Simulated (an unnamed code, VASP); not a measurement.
La5Lu2F in VASP and in the unnamed code

```
La Lu F
1.0
     3.60000    0.00000    0.00000
    -1.80000    3.11769    0.00000
     0.00000    0.00000   18.10000
La Lu F
5 2 1
Direct
  0.00000 0.00000 0.21430
  0.66667 0.33333 0.92860
  0.33333 0.66667 0.07140
  0.00000 0.00000 0.78570
  0.00000 0.00000 0.50000
  0.66667 0.33333 0.35710
  0.33333 0.66667 0.64290
  0.00000 0.00000 0.00000
```

Alike in both runs: task relaxation of cell and atoms; functional PBE; k mesh 5 × 5 × 1; occupations gaussian, width 0.2 eV; no spin polarisation.

```csv
,VASP,unnamed code
version,VASP 6.6.1,unnamed code
potentials or method,"VASP PAW PBE potentials, release 64 (La, Lu, F), cutoff 600 eV","scalar-relativistic, plane waves, PAW"
valence electrons in the cell,112,112
```

|  | VASP | unnamed code | unnamed code less VASP |
| --- | --- | --- | --- |
| gap on the k mesh at the Fermi level, each at its own relaxed structure (eV) | none | none | - |
| relaxed volume (Å³/atom) | 31.51 | 31.28 | -0.229 |
| relaxed length of the cell vector where the two differ most in proportion (Å) | 20.751 | 20.629 | -0.1225 |

A gap of «none» marks a metal or a gap that the smearing closes.

The k mesh is coarse, so the values compare programs but aren't converged. Neither program's run includes spin-orbit coupling. Noted on VASP's run: the volume moved by over 15 %.

Cost of the runs:

- unnamed code: 219 s of wall time on 1 thread of an Intel Xeon at 2.5 GHz (Skylake/Cascade Lake), started by `dft run input.yaml --threads 1 --pin off --max-ram 2560MiB --backend cpu --events-out ev --progress --plain --runs-dir out`.

Each run was timed once on a host shared with other jobs, which can slow it. The unnamed code's time covers its whole relaxation, of 7 steps. The unnamed code was a development build. These times show the scale of the cost.
